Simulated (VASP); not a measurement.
# La (I4_1/amd) in VASP: notebook

Runs on La. Level: LDA. Tasks: single point.

Program: VASP 6.6.1. These are calculated values, not measurements. Logs are shortened: lines on timing, memory, paths and dates and some standing lists are left out, and cuts for length are marked.

### Step 1. The cell of the first run

The structure is tetragonal, space group I4_1/amd (No. 141). The conventional cell has a = 4.778 Å, b = 4.778 Å, c = 2.574 Å, α = 90.00°, β = 90.00°, γ = 90.00°. La (site symmetry -4m2) has 10 La at 2.47 to 3.07 Å within 3.3 Å.

### Step 2. Single point, LDA

INCAR

```
SYSTEM = La
PREC = Accurate ; ENCUT = 520
EDIFF = 1E-7 ; ISMEAR = -1
SIGMA = 0.08 ; LREAL = .FALSE.
LASPH = .TRUE. ; NELM = 80
ALGO = Normal ; ISIF = 2
LWAVE = .FALSE. ; LCHARG = .TRUE.
LELF = .TRUE. ; LVHAR = .TRUE.
NBANDS = 18
```

KPOINTS

```
Automatic mesh
0
G
  17 17 17
  0 0 0
```

POSCAR

```
La
1.0
   -2.3887881355      2.3887881355      1.2872251295
    2.3887881355     -2.3887881355      1.2872251295
    2.3887881355      2.3887881355     -1.2872251295
La
2
Direct
   -0.3750000000     -0.1250000000     -0.2500000000
    0.3750000000      0.1250000000      0.2500000000
```

Potentials or basis: VASP PAW LDA potentials, release 64 (La).

Started as:

```console
$ cat potpaw_LDA.64/La/POTCAR > POTCAR
$ mpirun -np 1 vasp_std > vasp.out
```

OUTCAR:

```text
SYSTEM = La
   PREC = Accurate
   ENCUT = 520
   EDIFF = 1E-7
   ISMEAR = -1
   LREAL = .FALSE.
   LASPH = .TRUE.
   NELM = 80
   ISIF = 2

 ion  position               nearest neighbor table
   1  0.625  0.875  0.750-   2 2.47   2 2.47   2 2.47   2 2.47   2 3.07   2 3.07   2 3.07   2 3.07

   2  0.375  0.125  0.250-   1 2.47   1 2.47   1 2.47   1 2.47   1 3.07   1 3.07   1 3.07   1 3.07

  LATTYP: Found a body centered tetragonal cell.
 ALAT       =     4.7775762710
 C/A-ratio  =     0.5388611532

  Lattice vectors:

 A1 = (  -2.3887881355,   2.3887881355,   1.2872251295)
 A2 = (   2.3887881355,  -2.3887881355,   1.2872251295)
 A3 = (   2.3887881355,   2.3887881355,  -1.2872251295)

Analysis of symmetry for initial positions (statically):
=====================================================================
 Subroutine PRICEL returns:
 Original cell was already a primitive cell.

 Routine SETGRP: Setting up the symmetry group for a
 body centered tetragonal supercell.

 Subroutine GETGRP returns: Found 16 space group operations
 (whereof  4 operations were pure point group operations)
 out of a pool of 16 trial point group operations.

The static configuration has the point symmetry C_2h.
 The point group associated with its full space group is D_4h.

Analysis of symmetry for dynamics (positions and initial velocities):
=====================================================================
 Subroutine PRICEL returns:
 Original cell was already a primitive cell.

 Routine SETGRP: Setting up the symmetry group for a
 body centered tetragonal supercell.

 Subroutine GETGRP returns: Found 16 space group operations
 (whereof  4 operations were pure point group operations)
 out of a pool of 16 trial point group operations.

The dynamic configuration has the point symmetry C_2h.
 The point group associated with its full space group is D_4h.

 Subroutine INISYM returns: Found 16 space group operations
 (whereof  4 operations are pure point group operations),
 and found     1 'primitive' translations

----------------------------------------------------------------------------------------

                                     Primitive cell

  volume of cell :      29.3812

  direct lattice vectors                    reciprocal lattice vectors
    -2.388788136  2.388788136  1.287225129     0.000000000  0.209311153  0.388432442
     2.388788136 -2.388788136  1.287225129     0.209311153  0.000000000  0.388432442
     2.388788136  2.388788136 -1.287225129     0.209311153  0.209311153  0.000000000

  length of vectors
     3.615185479  3.615185479  3.615185479     0.441237941  0.441237941  0.296010672

  position of ions in fractional coordinates (direct lattice)
     0.625000000  0.875000000  0.750000000
     0.375000000  0.125000000  0.250000000

  ion indices of the primitive-cell ions
   primitive index   ion index
                 1           1
                 2           2

----------------------------------------------------------------------------------------

 KPOINTS: Automatic mesh

Automatic generation of k-mesh.
 Grid dimensions read from file:
 generate k-points for:   17   17   17

 Generating k-lattice:

  Cartesian coordinates                     Fractional coordinates (reciprocal lattice)
     0.000000000  0.012312421  0.022848967     0.058823529  0.000000000  0.000000000
     0.012312421  0.000000000  0.022848967     0.000000000  0.058823529  0.000000000
     0.012312421  0.012312421  0.000000000     0.000000000  0.000000000  0.058823529

  Length of vectors
     0.025955173  0.025955173  0.017412392

  Shift w.r.t. Gamma in fractional coordinates (k-lattice)
     0.000000000  0.000000000  0.000000000

 Subroutine IBZKPT returns following result:
 ===========================================

 Found    405 irreducible k-points:

 Following reciprocal coordinates:
            Coordinates               Weight
  0.000000  0.000000  0.000000      1.000000
  0.058824  0.000000  0.000000      8.000000
  0.117647  0.000000  0.000000      8.000000
  0.176471 -0.000000  0.000000      8.000000
  0.235294  0.000000  0.000000      8.000000
  0.294118 -0.000000  0.000000      8.000000
[... 16 lines left out ...]
 -0.176471  0.058824 -0.000000     16.000000
 -0.117647  0.058824  0.000000     16.000000
 [... further k-points ...]
   k-points           NKPTS =    405   k-points in BZ     NKDIM =    405   number of bands    NBANDS=     18
   number of dos      NEDOS =    301   number of ions     NIONS =      2
   total plane-waves  NPLWV =  21952
   dimension x,y,z NGX =    28 NGY =   28 NGZ =   28
   dimension x,y,z NGXF=    56 NGYF=   56 NGZF=   56
   ions per type =               2
   NGX,Y,Z   is equivalent  to a cutoff of  12.88, 12.88, 12.88 a.u.
   NGXF,Y,Z  is equivalent  to a cutoff of  25.75, 25.75, 25.75 a.u.
 SYSTEM =  La
   PREC   = accura    normal or accurate (medium, high low for compatibility)
   ISTART =      0    job   : 0-new  1-cont  2-samecut
   ICHARG =      2    charge: 1-file 2-atom 10-const
   ISPIN  =      1    spin polarized calculation?
   LNONCOLLINEAR =      F non collinear calculations
   LSORBIT =      F    spin-orbit coupling
   LASPH  =      T    aspherical Exc in radial PAW
   ENCUT  =  520.0 eV  38.22 Ry    6.18 a.u.   6.72  6.72  6.72*2*pi/ulx,y,z
   NELM   =     80;   NELMIN=  2; NELMDL= -5     # of ELM steps
   EDIFF  = 0.1E-06   stopping-criterion for ELM
   LREAL  =      F    real-space projection
   EDIFFG = 0.1E-05   stopping-criterion for IOM
   NSW    =      0    number of steps for IOM
   IBRION =     -1    ionic relax: 0-MD 1-quasi-New 2-CG
   NFREE  =      0    steps in history (QN), initial steepest desc. (CG)
   ISIF   =      2    stress and relaxation
   ISYM   =      2    0-nonsym 1-usesym 2-fastsym
   POTIM  = 0.5000    time-step for ionic-motion
   TEBEG  =    0.0;   TEEND  =   0.0 temperature during run
   PSTRESS=    0.0 pullay stress
   NELECT =      22.0000    total number of electrons
   NUPDOWN=      -1.0000    fix difference up-down
   EMIN   =  10.00;   EMAX   =-10.00  energy-range for DOS
   EFERMI =   0.00;   METHOD = LEGACY
   ISMEAR =    -1;   SIGMA  =   0.08  broadening in eV -4-tet -1-fermi 0-gaus
   EFERMI_NEDOS =   21; number of points for ismear=-14 and -15
   IALGO  =     38    algorithm
   IMIX   =      4    mixing-type and parameters
     AMIX     =   0.40;   BMIX     =  1.00
     AMIX_MAG =   1.60;   BMIX_MAG =  1.00
  volume/ion in A,a.u.               =      14.69        99.14
  Fermi-wavevector in a.u.,A,eV,Ry     =   1.486594  2.809256 30.068368  2.209963
  Thomas-Fermi vector in A             =   2.599861
   LORBIT       =      0    0 simple, 1 ext, 2 COOP (PROOUT), +10 PAW based schemes
   GGA     = CA    functional components
   LHFCALC =     F    Hartree Fock is set to
   AEXX    =    0.0000 exact exchange contribution
   IVDW    =     0    specifies the selected vdW correction
   LEPSILON=     F    determine dielectric tensor
   LRPA    =     F    only Hartree local field effects (RPA)
 non-spin polarized calculation
  energy-cutoff  :      520.00
  volume of cell :       29.38
 maximum number of plane-waves:       804
   NGX = 13   NGY = 13   NGZ = 13

 number of electron      21.9999999 magnetization

 Free energy of the ion-electron system (eV)
  ---------------------------------------------------
  ext. energy  EPLUGINS =         0.00000000
  ---------------------------------------------------
  free energy    TOTEN  =        -2.63033224 eV

  energy without entropy =       -2.59277645  energy(sigma->0) =       -2.61155434

 E-fermi :  20.8361     XC(G=0): -14.0867

 val. band max:       20.8251120832   @ k =  -0.1176   0.1765   0.0588
 cond. band min:      20.8388328729   @ k =  -0.1176   0.1765   0.1176
 fundamental gap:      0.0137207897
 Fermi energy:        20.8360549086

 k-point     1 :       0.0000    0.0000    0.0000
  band No.  band energies     occupation
      1     -15.1467      2.00000
      2      -8.9156      2.00000
      3       0.3960      2.00000
      4       0.3960      2.00000
      5       9.3439      2.00000
      6       9.3439      2.00000
[... 10 lines left out ...]
     17      22.5624      0.00000
     18      25.4909      0.00000

 k-point     2 :       0.0588    0.0000    0.0000
  band No.  band energies     occupation
      1     -15.0668      2.00000
      2      -8.9140      2.00000
      3       0.4179      2.00000
      4       0.5316      2.00000
      5       8.7972      2.00000
      6       9.1834      2.00000
[... 10 lines left out ...]
     17      22.8411      0.00000
     18      25.4617      0.00000

 k-point     3 :       0.1176    0.0000    0.0000
  band No.  band energies     occupation
      1     -14.8294      2.00000
      2      -8.9062      2.00000
      3       0.4835      2.00000
      4       0.9218      2.00000
      5       7.5491      2.00000
      6       7.9707      2.00000
[... 10 lines left out ...]
     17      23.6155      0.00000
     18      25.3504      0.00000

 k-point     4 :       0.1765   -0.0000    0.0000
  band No.  band energies     occupation
      1     -14.4418      2.00000
      2      -8.8869      2.00000
      3       0.5921      2.00000
      4       1.5116      2.00000
      5       5.9147      2.00000
      6       6.5187      2.00000
[... 10 lines left out ...]
     17      24.3746      0.00000
     18      25.1426      0.00000

 k-point     5 :       0.2353    0.0000    0.0000
  band No.  band energies     occupation
      1     -13.9189      2.00000
      2      -8.8569      2.00000
      3       0.7396      2.00000
      4       2.1555      2.00000
      5       4.1940      2.00000
      6       5.1602      2.00000
[... 10 lines left out ...]
     17      24.8327      0.00000
     18      24.9453      0.00000

 k-point     6 :       0.2941   -0.0000    0.0000
  band No.  band energies     occupation
      1     -13.2877      2.00000
      2      -8.8317      2.00000
      3       0.9145      2.00000
      4       2.1603      2.00000
      5       2.8248      2.00000
      6       4.4020      2.00000
[... 10 lines left out ...]
     17      24.9630      0.00000
     18      25.0543      0.00000

 k-point     7 :       0.3529   -0.0000    0.0000
  band No.  band energies     occupation
      1     -12.5976      2.00000
      2      -8.8443      2.00000
      3       0.9619      2.00000
      4       1.0954      2.00000
      5       2.0078      2.00000
      6       4.7229      2.00000
[... 10 lines left out ...]
     17      24.9748      0.00000
     18      25.1373      0.00000

 k-point     8 :       0.4118   -0.0000    0.0000
  band No.  band energies     occupation
      1     -11.9425      2.00000
      2      -8.9254      2.00000
      3      -0.0456      2.00000
      4       1.2498      2.00000
      5       1.2711      2.00000
      6       5.2370      2.00000
[... 10 lines left out ...]
     17      24.8199      0.00000
     18      25.1484      0.00000
[... 229 lines left out ...]
     17      24.8576      0.00000
     18      25.1337      0.00000

 k-point    20 :      -0.3529    0.0588   -0.0000
  band No.  band energies     occupation
      1     -13.1002      2.00000
      2      -9.1429      2.00000
      3       0.7920      2.00000
      4       2.1183      2.00000
      5       2.8997      2.00000
      6       4.8932      2.00000
[... 10 lines left out ...]
     17      24.8410      0.00000
     18      25.0624      0.00000

 k-point    21 :      -0.2941    0.0588   -0.0000
  band No.  band energies     occupation
      1     -13.7527      2.00000
      2      -9.1690      2.00000
      3       0.6448      2.00000
      4       2.6362      2.00000
      5       3.9157      2.00000
      6       5.3376      2.00000
[... 10 lines left out ...]
     17      24.6863      0.00000
     18      24.9903      0.00000

 k-point    22 :      -0.2353    0.0588   -0.0000
  band No.  band energies     occupation
      1     -14.3041      2.00000
      2      -9.1770      2.00000
      3       0.5200      2.00000
      4       1.9936      2.00000
      5       5.5713      2.00000
      6       6.5792      2.00000
[... 10 lines left out ...]
     17      24.5623      0.00000
     18      25.0711      0.00000

 k-point    23 :      -0.1765    0.0588   -0.0000
  band No.  band energies     occupation
      1     -14.7239      2.00000
      2      -9.1508      2.00000
      3       0.4448      2.00000
      4       1.2985      2.00000
      5       7.1287      2.00000
      6       7.9734      2.00000
[... 10 lines left out ...]
     17      23.8507      0.00000
     18      25.2502      0.00000

 k-point    24 :      -0.1176    0.0588    0.0000
  band No.  band energies     occupation
      1     -14.9957      2.00000
      2      -9.0906      2.00000
      3       0.4231      2.00000
      4       0.7634      2.00000
      5       8.2866      2.00000
      6       9.0918      2.00000
[... 10 lines left out ...]
     17      23.1223      0.00000
     18      25.3887      0.00000

 [... further k-points ...]

------------------------ aborting loop because EDIFF is reached ----------------------------------------

  FORCE on cell =-STRESS in cart. coord.  units (eV):
  Direction    XX          YY          ZZ          XY          YZ          ZX
  --------------------------------------------------------------------------------------
  -------------------------------------------------------------------------------------
  Total       31.3407377     31.3407377     31.3982035     -0.0000000      0.0000000     -0.0000000
  in kB     1709.0313522   1709.0313522   1712.1649972     -0.0000000      0.0000000     -0.0000000
  external PRESSURE =    1710.0759005 kB  Pullay stress =       0.0000000 kB

 VOLUME and BASIS-vectors are now :
 -----------------------------------------------------------------------------
  energy-cutoff  :      520.00
  volume of cell :       29.38
      direct lattice vectors                 reciprocal lattice vectors
    -2.388788136  2.388788136  1.287225129     0.000000000  0.209311153  0.388432442
     2.388788136 -2.388788136  1.287225129     0.209311153  0.000000000  0.388432442
     2.388788136  2.388788136 -1.287225129     0.209311153  0.209311153  0.000000000

 POSITION                                       TOTAL-FORCE (eV/Angst)
 -----------------------------------------------------------------------------------
      2.38879      1.19439      0.96542        -0.000000      0.000000     -0.000000
      0.00000      1.19439      0.32181         0.000000     -0.000000      0.000000
 -----------------------------------------------------------------------------------
    total drift:                               -0.000000      0.000000     -0.000000

  FREE ENERGIE OF THE ION-ELECTRON SYSTEM (eV)
  ---------------------------------------------------
  free  energy   TOTEN  =        -2.6303322403 eV

  energy  without entropy=       -2.5927764477  energy(sigma->0) =       -2.61155434
```

Wall time 5.1 min (1 thread of AMD EPYC 7R13 (Zen 3), shared host); peak memory 0.3 GiB.

Results:

```
Free energy            : -2.6303 eV
Pressure               : 171.0 GPa
Band gap on the k mesh : zero (bands 11 and 12 overlap by 3.65 eV)
```

Stress tensor (GPa, compression positive):
```
170.90   0.00   0.00
  0.00 170.90   0.00
  0.00   0.00 171.22
```

Caveat: the cell stands under pressure; spin-orbit coupling is left out, which moves the levels of the heavy elements.

### Step 3. Single point, LDA

This run uses another cell than the first one, of 14.72 Å³/atom.

INCAR

```
SYSTEM = La
ALGO = Normal
EDIFF = 1E-6
ENCUT = 520
ISIF = 2
ISMEAR = -1
LASPH = .TRUE.
LCHARG = .FALSE.
LREAL = .FALSE.
LWAVE = .FALSE.
NBANDS = 18
NELM = 100
PREC = Accurate
SIGMA = 0.08
```

KPOINTS

```
k-points
0
G
  17 17 17
  0 0 0
```

POSCAR

```
La
1.0
   -2.3895832603      2.3895832603      1.2892857145
    2.3895832603     -2.3895832603      1.2892857145
    2.3895832603      2.3895832603     -1.2892857145
La
2
Direct
   -0.3750000000     -0.1250000000     -0.2500000000
    0.3750000000      0.1250000000      0.2500000000
```

Potentials or basis: VASP PAW LDA potentials, release 64 (La).

Started as:

```console
$ cat potpaw_LDA.64/La/POTCAR > POTCAR
$ mpirun -np 1 vasp_std > vasp.out
```

Run time: 4.5 min. Hardware: 1 thread of AMD EPYC 7R13 (Zen 3), shared host; peak memory 0.3 GiB.

Results (log left out):

| Property | Result |
| --- | --- |
| Free energy | -2.7012 eV |
| Pressure | 169.6 GPa |
| Band gap on the k mesh | zero (bands 11 and 12 overlap by 3.63 eV) |

Stress tensor (GPa, compression positive):
```
169.66   0.00   0.00
  0.00 169.66   0.00
  0.00   0.00 169.50
```

Levels at points of the mesh, in eV from the Fermi level:
```csv
k point,band 9,band 10,band 11,band 12,band 13,band 14
"(0.00, 0.00, 0.00)",-7.42,-1.74,-0.70,-0.46,0.97,0.97
```

Caveat: the cell stands under pressure; spin-orbit coupling is left out, which moves the levels of the heavy elements.
